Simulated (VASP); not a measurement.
# BAs (P3_121) in VASP: a series of runs

BAs is run at these levels: PBE; tasks: single point, relaxation of cell and atoms.

All numbers are computed with VASP 6.6.1; they aren't measurements. Logs are shortened: lines on timing, memory, paths and dates and some standing lists are left out, and cuts for length are marked.

## 1. The cell of the first run

The structure is trigonal, space group P3_121 (No. 152). The conventional cell has a = 5.534 Å, b = 5.534 Å, c = 3.127 Å, α = 90.00°, β = 90.00°, γ = 120.00°. B (site symmetry 2) has 3 As at 2.02 to 2.04 Å within 2.7 Å. Within 2.7 Å of As (site symmetry 2) lie 3 B at 2.02 to 2.04 Å.

## 2. Single point, PBE

INCAR

```
SYSTEM = BAs
  ALGO = Normal
  EDIFF = 1E-6
  ENCUT = 520
  GGA = PE
  ISIF = 2
  ISMEAR = 0
  LASPH = .True.
  LCHARG = .False.
  LREAL = .False.
  LWAVE = .False.
  NBANDS = 21
  NELM = 100
  PREC = Accurate
  SIGMA = 0.1
```

KPOINTS

```
k-points
0
Gamma
  12 12 12
  0 0 0
```

POSCAR

```
BAs
1.0
    5.5336312410      0.0000000000      0.0000000000
   -2.7668156205      4.7922652299      0.0000000000
    0.0000000000      0.0000000000      3.1273788493
B As
3 3
Direct
    0.3162709650      0.0000000000      0.3333333333
    0.0000000000      0.3162709650      0.6666666667
    0.6837290350      0.6837290350      0.0000000000
    0.6806203772      0.0000000000      0.3333333333
    0.0000000000      0.6806203772      0.6666666667
    0.3193796228      0.3193796228      0.0000000000
```

Potentials or basis: VASP PAW PBE potentials, release 64 (B, As).

On the command line:

```console
> cat potpaw_PBE.64/B/POTCAR potpaw_PBE.64/As/POTCAR > POTCAR
> mpirun -np 1 vasp_std > vasp.out
```

OUTCAR:

```text
SYSTEM = BAs
   EDIFF = 1E-6
   ENCUT = 520
   GGA = PE
   ISIF = 2
   ISMEAR = 0
   LASPH = .True.
   LREAL = .False.
   NELM = 100
   PREC = Accurate

 ion  position               nearest neighbor table
   1  0.316  0.000  0.333-   4 2.02   6 2.04   5 2.04
   2  0.000  0.316  0.667-   5 2.02   6 2.04   4 2.04
   3  0.684  0.684  0.000-   6 2.02   5 2.04   4 2.04
   4  0.681  0.000  0.333-   1 2.02   3 2.04   2 2.04
   5  0.000  0.681  0.667-   2 2.02   3 2.04   1 2.04
   6  0.319  0.319  0.000-   3 2.02   2 2.04   1 2.04

  LATTYP: Found a hexagonal cell.
 ALAT       =     5.5336312410
 C/A-ratio  =     0.5651585212

  Lattice vectors:

 A1 = (   5.5336312410,   0.0000000000,   0.0000000000)
 A2 = (  -2.7668156205,   4.7922652299,   0.0000000000)
 A3 = (   0.0000000000,   0.0000000000,   3.1273788493)

Analysis of symmetry for initial positions (statically):
=====================================================================
 Subroutine PRICEL returns:
 Original cell was already a primitive cell.

 Routine SETGRP: Setting up the symmetry group for a
 hexagonal supercell.

 Subroutine GETGRP returns: Found  6 space group operations
 (whereof  2 operations were pure point group operations)
 out of a pool of 24 trial point group operations.

The static configuration has the point symmetry C_2 .
 The point group associated with its full space group is D_3 .

Analysis of symmetry for dynamics (positions and initial velocities):
=====================================================================
 Subroutine PRICEL returns:
 Original cell was already a primitive cell.

 Routine SETGRP: Setting up the symmetry group for a
 hexagonal supercell.

 Subroutine GETGRP returns: Found  6 space group operations
 (whereof  2 operations were pure point group operations)
 out of a pool of 24 trial point group operations.

The dynamic configuration has the point symmetry C_2 .
 The point group associated with its full space group is D_3 .

 Subroutine INISYM returns: Found  6 space group operations
 (whereof  2 operations are pure point group operations),
 and found     1 'primitive' translations

----------------------------------------------------------------------------------------

                                     Primitive cell

  volume of cell :      82.9338

  direct lattice vectors                    reciprocal lattice vectors
     5.533631241  0.000000000  0.000000000     0.180713162  0.104334793  0.000000000
    -2.766815621  4.792265230  0.000000000     0.000000000  0.208669586  0.000000000
     0.000000000  0.000000000  3.127378849     0.000000000  0.000000000  0.319756591

  length of vectors
     5.533631241  5.533631241  3.127378849     0.208669586  0.208669586  0.319756591

  position of ions in fractional coordinates (direct lattice)
     0.316270965  0.000000000  0.333333333
     0.000000000  0.316270965  0.666666667
     0.683729035  0.683729035  0.000000000
     0.680620377  0.000000000  0.333333333
     0.000000000  0.680620377  0.666666667
     0.319379623  0.319379623  0.000000000

  ion indices of the primitive-cell ions
   primitive index   ion index
                 1           1
                 2           2
                 3           3
                 4           4
                 5           5
                 6           6

----------------------------------------------------------------------------------------

 KPOINTS: k-points

Automatic generation of k-mesh.
 Grid dimensions read from file:
 generate k-points for:   12   12   12

 Generating k-lattice:

  Cartesian coordinates                     Fractional coordinates (reciprocal lattice)
     0.015059430  0.008694566  0.000000000     0.083333333  0.000000000  0.000000000
     0.000000000  0.017389132  0.000000000     0.000000000  0.083333333  0.000000000
     0.000000000  0.000000000  0.026646383     0.000000000  0.000000000  0.083333333

  Length of vectors
     0.017389132  0.017389132  0.026646383

  Shift w.r.t. Gamma in fractional coordinates (k-lattice)
     0.000000000  0.000000000  0.000000000

 Subroutine IBZKPT returns following result:
 ===========================================

 Found    193 irreducible k-points:

 Following reciprocal coordinates:
            Coordinates               Weight
  0.000000  0.000000  0.000000      1.000000
  0.083333 -0.000000  0.000000      6.000000
  0.166667 -0.000000  0.000000      6.000000
  0.250000 -0.000000  0.000000      6.000000
  0.333333 -0.000000  0.000000      6.000000
  0.416667 -0.000000  0.000000      6.000000
[... 16 lines left out ...]
  0.166667 -0.000000  0.083333      6.000000
  0.000000  0.166667  0.083333      6.000000
 [... further k-points ...]
   k-points           NKPTS =    193   k-points in BZ     NKDIM =    193   number of bands    NBANDS=     21
   number of dos      NEDOS =    301   number of ions     NIONS =      6
   total plane-waves  NPLWV =  42336
   dimension x,y,z NGX =    42 NGY =   42 NGZ =   24
   dimension x,y,z NGXF=    84 NGYF=   84 NGZF=   48
   ions per type =               3   3
   NGX,Y,Z   is equivalent  to a cutoff of  12.62, 12.62, 12.76 a.u.
   NGXF,Y,Z  is equivalent  to a cutoff of  25.24, 25.24, 25.52 a.u.
 SYSTEM =  BAs
   PREC   = accura    normal or accurate (medium, high low for compatibility)
   ISTART =      0    job   : 0-new  1-cont  2-samecut
   ICHARG =      2    charge: 1-file 2-atom 10-const
   ISPIN  =      1    spin polarized calculation?
   LNONCOLLINEAR =      F non collinear calculations
   LSORBIT =      F    spin-orbit coupling
   LASPH  =      T    aspherical Exc in radial PAW
   ENCUT  =  520.0 eV  38.22 Ry    6.18 a.u.  10.29 10.29  5.81*2*pi/ulx,y,z
   NELM   =    100;   NELMIN=  2; NELMDL= -5     # of ELM steps
   EDIFF  = 0.1E-05   stopping-criterion for ELM
   LREAL  =      F    real-space projection
   EDIFFG = 0.1E-04   stopping-criterion for IOM
   NSW    =      0    number of steps for IOM
   IBRION =     -1    ionic relax: 0-MD 1-quasi-New 2-CG
   NFREE  =      0    steps in history (QN), initial steepest desc. (CG)
   ISIF   =      2    stress and relaxation
   ISYM   =      2    0-nonsym 1-usesym 2-fastsym
   POTIM  = 0.5000    time-step for ionic-motion
   TEBEG  =    0.0;   TEEND  =   0.0 temperature during run
   PSTRESS=    0.0 pullay stress
   NELECT =      24.0000    total number of electrons
   NUPDOWN=      -1.0000    fix difference up-down
   EMIN   =  10.00;   EMAX   =-10.00  energy-range for DOS
   EFERMI =   0.00;   METHOD = LEGACY
   ISMEAR =     0;   SIGMA  =   0.10  broadening in eV -4-tet -1-fermi 0-gaus
   EFERMI_NEDOS =   21; number of points for ismear=-14 and -15
   IALGO  =     38    algorithm
   IMIX   =      4    mixing-type and parameters
     AMIX     =   0.40;   BMIX     =  1.00
     AMIX_MAG =   1.60;   BMIX_MAG =  1.00
  volume/ion in A,a.u.               =      13.82        93.28
  Fermi-wavevector in a.u.,A,eV,Ry     =   1.082849  2.046289 15.953686  1.172563
  Thomas-Fermi vector in A             =   2.218901
   LORBIT       =      0    0 simple, 1 ext, 2 COOP (PROOUT), +10 PAW based schemes
   GGA     = PE    functional components
   LHFCALC =     F    Hartree Fock is set to
   AEXX    =    0.0000 exact exchange contribution
   IVDW    =     0    specifies the selected vdW correction
   LEPSILON=     F    determine dielectric tensor
   LRPA    =     F    only Hartree local field effects (RPA)
 non-spin polarized calculation
 Gauss-broadening in eV      SIGMA  =   0.10
  energy-cutoff  :      520.00
  volume of cell :       82.93
 maximum number of plane-waves:      2262
 NGX is ok and might be reduce to    42
   NGX = 21   NGY = 21   NGZ = 11

 number of electron      24.0000001 magnetization

 Free energy of the ion-electron system (eV)
  ---------------------------------------------------
  ext. energy  EPLUGINS =         0.00000000
  ---------------------------------------------------
  free energy    TOTEN  =       -29.78913553 eV

  energy without entropy =      -29.78126693  energy(sigma->0) =      -29.78520123

 E-fermi :   6.2957     XC(G=0): -10.7034

 val. band max:        6.2940374870   @ k =   0.0000   0.2500   0.2500
 cond. band min:       6.3043504219   @ k =   0.1667   0.1667   0.0833
 fundamental gap:      0.0103129349
 Fermi energy:         6.2957410761

 k-point     1 :       0.0000    0.0000    0.0000
  band No.  band energies     occupation
      1      -9.3279      2.00000
      2      -5.7678      2.00000
      3      -5.7678      2.00000
      4      -2.6975      2.00000
      5      -2.6975      2.00000
      6      -1.0903      2.00000
[... 13 lines left out ...]
     20      11.9074      0.00000
     21      13.4237      0.00000

 k-point     2 :       0.0833   -0.0000    0.0000
  band No.  band energies     occupation
      1      -9.2906      2.00000
      2      -5.8678      2.00000
      3      -5.8347      2.00000
      4      -2.7126      2.00000
      5      -2.6496      2.00000
      6      -0.9023      2.00000
[... 13 lines left out ...]
     20      11.8769      0.00000
     21      13.1184      0.00000

 k-point     3 :       0.1667   -0.0000    0.0000
  band No.  band energies     occupation
      1      -9.1789      2.00000
      2      -6.1639      2.00000
      3      -5.9814      2.00000
      4      -2.7965      2.00000
      5      -2.4212      2.00000
      6      -0.4231      2.00000
[... 13 lines left out ...]
     20      11.9893      0.00000
     21      12.8901      0.00000
[... 457 lines left out ...]
 k-point    23 :       0.1667   -0.0000    0.0833
  band No.  band energies     occupation
      1      -9.0891      2.00000
      2      -6.1211      2.00000
      3      -5.8739      2.00000
      4      -2.7590      2.00000
      5      -2.3267      2.00000
      6      -0.3464      2.00000
[... 13 lines left out ...]
     20      12.1090      0.00000
     21      12.9077      0.00000

 k-point    24 :       0.0000    0.1667    0.0833
  band No.  band energies     occupation
      1      -9.0894      2.00000
      2      -6.0582      2.00000
      3      -5.9457      2.00000
      4      -2.6957      2.00000
      5      -2.3761      2.00000
      6      -0.3519      2.00000
[... 13 lines left out ...]
     20      12.1503      0.00000
     21      13.0392      0.00000

 [... further k-points ...]
[... 5 lines left out ...]
  --------------------------------------------------------------------------------------
  -------------------------------------------------------------------------------------
  Total        0.3472421      0.3472421      0.1583846      0.0000000     -0.0000000      0.0000000
  in kB        6.7082832      6.7082832      3.0597925      0.0000000     -0.0000000      0.0000000
  external PRESSURE =       5.4921196 kB  Pullay stress =       0.0000000 kB

 VOLUME and BASIS-vectors are now :
 -----------------------------------------------------------------------------
  energy-cutoff  :      520.00
  volume of cell :       82.93
      direct lattice vectors                 reciprocal lattice vectors
     5.533631241  0.000000000  0.000000000     0.180713162  0.104334793  0.000000000
    -2.766815621  4.792265230  0.000000000     0.000000000  0.208669586  0.000000000
     0.000000000  0.000000000  3.127378849     0.000000000  0.000000000  0.319756591

 POSITION                                       TOTAL-FORCE (eV/Angst)
 -----------------------------------------------------------------------------------
      1.75013      0.00000      1.04246        -0.012346      0.000000      0.000000
     -0.87506      1.51565      2.08492         0.006173     -0.010692     -0.000000
      1.89175      3.27661      0.00000         0.006173      0.010692     -0.000000
      3.76630      0.00000      1.04246         0.010302     -0.000000      0.000000
     -1.88315      3.26171      2.08492        -0.005151      0.008922     -0.000000
      0.88366      1.53055      0.00000        -0.005151     -0.008922     -0.000000
 -----------------------------------------------------------------------------------
    total drift:                               -0.000001     -0.000001      0.000000

  FREE ENERGIE OF THE ION-ELECTRON SYSTEM (eV)
  ---------------------------------------------------
  free  energy   TOTEN  =       -29.7891355349 eV

  energy  without entropy=      -29.7812669331  energy(sigma->0) =      -29.78520123
```

It took 97 s on 1 thread of Intel Xeon 6975P-C (Granite Rapids), shared host; peak memory 0.4 GiB.

Results:

```yaml
Free_energy: -29.7891 eV
Pressure: 0.5 GPa
Largest_force: 0.012 eV/Å
Band_gap_on_the_k_mesh: zero (band 12 reaches 7.82 eV, above the bottom of band 13 at 4.30 eV)
```

Forces in eV/Å, atoms in the order of the input:
```
B   -0.012  0.000  0.000
B    0.006 -0.011  0.000
B    0.006  0.011  0.000
As   0.010  0.000  0.000
As  -0.005  0.009  0.000
As  -0.005 -0.009  0.000
```

Levels at points of the mesh, in eV from the Fermi level:
```tsv
k point	band 9	band 10	band 11	band 12	band 13	band 14	band 15	band 16
(0.00, 0.00, 0.00)	-2.21	0.14	0.14	1.52	2.43	2.60	2.60	2.82
(0.50, 0.00, 0.00)	-3.94	0.04	0.36	0.45	0.99	1.76	2.19	3.20
(0.00, 0.00, 0.50)	-5.50	-4.64	-2.84	-2.84	-1.61	-1.61	3.98	4.46
(0.50, 0.00, 0.50)	-3.53	-3.48	-2.54	-1.71	0.42	0.63	1.11	2.01
```

## 3. Relaxation of cell and atoms, PBE

This run uses another cell than the first one, of 13.71 Å³/atom, 0.992 times its volume.

INCAR

```
PREC = Accurate
ENCUT = 600
EDIFF = 1E-6
ISMEAR = 0
SIGMA = 0.1
LREAL = False
LASPH = True
NELM = 100
ALGO = Normal
ISIF = 3
LWAVE = False
LCHARG = False
GGA = PE
IBRION = 2
NSW = 100
EDIFFG = -0.01
```

KPOINTS

```
Automatic mesh
0
Gamma
  12 12 12
```

POSCAR

```
BAs
1.0
    5.5691245472      0.0000000000      0.0000000000
   -2.7845622736      4.8230033347      0.0000000000
    0.0000000000      0.0000000000      3.0633759222
B As
3 3
Direct
    0.3168796716      0.0000000000      0.3333333333
    0.0000000000      0.3168796716      0.6666666667
    0.6831203284      0.6831203284      0.0000000000
    0.6799400330      0.0000000000      0.3333333333
    0.0000000000      0.6799400330      0.6666666667
    0.3200599670      0.3200599670      0.0000000000
```

Potentials or basis: VASP PAW PBE potentials, release 64 (B, As).

On the command line:

```console
> cat potpaw_PBE.64/B/POTCAR potpaw_PBE.64/As/POTCAR > POTCAR
> mpirun -np 1 vasp_std > vasp.out
```

It took 4.9 min on 1 thread of Intel Xeon 6975P-C (Granite Rapids), shared host; peak memory 0.45 GiB.

It converged, with:

* Free energy: -29.7920 eV
* Relaxed volume: 13.86 Å³/atom
* Relaxed cell: a = 5.544 Å, b = 5.544 Å, c = 3.125 Å, α = 90.00°, β = 90.00°, γ = 120.00°
* Space group after relaxing (to 0.05 Å): P3_121 (No. 152)
* Energy gained by relaxing: 2.2 meV/atom
* Ionic steps: 7
* Pressure after relaxing: 0.1 GPa
* Largest force after relaxing: 0.006 eV/Å
* Band gap on the k mesh: zero (band 12 reaches 7.81 eV, above the bottom of band 13 at 4.27 eV)

Forces in eV/Å, atoms in the order of the input:
```
B   -0.006  0.000  0.000
B    0.003 -0.005  0.000
B    0.003  0.005  0.000
As  -0.003  0.000  0.000
As   0.002 -0.003  0.000
As   0.002  0.003  0.000
```

The path:
| step | energy change (eV) | largest force (eV/Å) | pressure (GPa) | volume (Å³) |
| --- | --- | --- | --- | --- |
| 1 | 0.0000 | 0.0316 | 0.68 | 82.28 |
| 2 | -0.0104 | 0.0857 | 0.03 | 82.98 |
| 3 | -0.0112 | 0.1303 | -0.22 | 83.26 |
| 4 | -0.0133 | 0.0483 | -0.02 | 83.23 |
| 5 | -0.0134 | 0.0237 | -0.05 | 83.23 |
| 6 | -0.0135 | 0.0066 | 0.10 | 83.18 |
| 7 | -0.0135 | 0.0062 | 0.09 | 83.18 |

Final structure:
```yaml
crystal:
  lattice:
    - [5.54361, 0.00000, 0.00000]
    - [-2.77181, 4.80091, 0.00000]
    - [0.00000, 0.00000, 3.12530]
  atoms:
    - { symbol: B, position: [0.31642, 0.00000, 0.33333] }
    - { symbol: B, position: [0.00000, 0.31642, 0.66667] }
    - { symbol: B, position: [0.68358, 0.68358, 0.00000] }
    - { symbol: As, position: [0.68066, 0.00000, 0.33333] }
    - { symbol: As, position: [0.00000, 0.68066, 0.66667] }
    - { symbol: As, position: [0.31934, 0.31934, 0.00000] }
```

Levels at points of the mesh, in eV from the Fermi level:
| k point | band 9 | band 10 | band 11 | band 12 | band 13 | band 14 | band 15 | band 16 |
| --- | --- | --- | --- | --- | --- | --- | --- | --- |
| (0.00, 0.00, 0.00) | -2.20 | 0.15 | 0.15 | 1.53 | 2.43 | 2.60 | 2.60 | 2.76 |
| (0.50, 0.00, 0.00) | -3.95 | 0.05 | 0.37 | 0.46 | 1.01 | 1.74 | 2.19 | 3.20 |
| (0.00, 0.00, 0.50) | -5.49 | -4.64 | -2.85 | -2.85 | -1.61 | -1.61 | 3.95 | 4.43 |
| (0.50, 0.00, 0.50) | -3.54 | -3.49 | -2.56 | -1.73 | 0.41 | 0.60 | 1.09 | 2.00 |

## 4. Single point, PBE

This run uses another cell than the first one, of 12.51 Å³/atom, 0.905 times its volume.

INCAR

```
  ALGO = Normal
  EDIFF = 1E-7
  ENCUT = 520
  GGA = PE
  ISIF = 2
  ISMEAR = 0
  LASPH = T
  LCHARG = T
  LELF = T
  LREAL = F
  LVHAR = T
  LWAVE = F
  NBANDS = 21
  NELM = 100
  PREC = Accurate
  SIGMA = 0.1
```

KPOINTS

```
k-points
0
Gamma
  6 6 6
```

POSCAR

```
BAs
1.0
    5.1505953100      0.0000000000      0.0000000000
   -2.5752976500      4.4605463800      0.0000000000
    0.0000000000      0.0000000000      3.2683100300
B As
3 3
Direct
    0.3127746600      0.0000000000      0.3333333300
    0.0000000000      0.3127746600      0.6666666700
    0.6872253400      0.6872253400      0.0000000000
    0.6872253400      0.0000000000      0.3333333300
    0.0000000000      0.6872253400      0.6666666700
    0.3127746600      0.3127746600      0.0000000000
```

On the command line:

```console
> cat potpaw_PBE.64/B/POTCAR potpaw_PBE.64/As/POTCAR > POTCAR
> mpirun -np 1 vasp_std > vasp.out
```

Wall time 20 s (1 thread of Intel Xeon 6975P-C (Granite Rapids), shared host); peak memory 0.21 GiB.

It converged, with:

```yaml
Free_energy: -28.9185 eV
Pressure: 21.9 GPa
Largest_force: 0.272 eV/Å
Band_gap_on_the_k_mesh: zero (band 12 reaches 7.92 eV, above the bottom of band 13 at 5.54 eV)
```

Forces on the atoms (eV/Å):
```
B   -0.272  0.000  0.000
B    0.136 -0.235  0.000
B    0.136  0.235  0.000
As  -0.098  0.000  0.000
As   0.049 -0.085  0.000
As   0.049  0.085  0.000
```

Stress tensor (GPa, compression positive):
```
28.43  0.00  0.00
 0.00 28.43  0.00
 0.00  0.00  8.94
```

Levels at points of the mesh, in eV from the Fermi level:
```
           k point  band 9  band 10  band 11  band 12  band 13  band 14  band 15  band 16
(0.00, 0.00, 0.00)   -2.92     0.20     0.20     0.84     1.96     2.16     2.16     4.71
(0.50, 0.00, 0.00)   -3.61    -0.85    -0.72     0.06     0.33     1.47     2.79     2.80
(0.00, 0.00, 0.50)   -5.57    -4.69    -2.73    -2.73    -1.54    -1.54     5.47     6.00
(0.50, 0.00, 0.50)   -3.31    -3.24    -2.04    -1.05     1.07     1.70     2.02     2.33
```

## 5. Summary

| task | cell | k mesh | cutoff (eV) | gap on the mesh (eV) | pressure (GPa) | largest force (eV/Å) |
| --- | --- | --- | --- | --- | --- | --- |
| single point | a = 5.534, b = 5.534, c = 3.127 Å, angles 90.0, 90.0, 120.0°, 6 atoms | 12 × 12 × 12 | 520 | none | 0.5 | 0.01 |
| relaxation of cell and atoms | relaxed from a = 5.569, b = 5.569, c = 3.063 Å, angles 90.0, 90.0, 120.0°, 6 atoms | 12 × 12 × 12 | 600 | none | 0.1 | 0.01 |
| single point | a = 5.151, b = 5.151, c = 3.268 Å, angles 90.0, 90.0, 120.0°, 6 atoms | 6 × 6 × 6 | 520 | none | 21.9 | 0.27 |

Alike in all rows: level PBE; potentials or basis VASP PAW PBE potentials, release 64 (B, As); no spin polarisation; smearing gaussian 0.1 eV.

Total energies depend on the potentials used, so only differences within one code and one set of settings carry meaning.
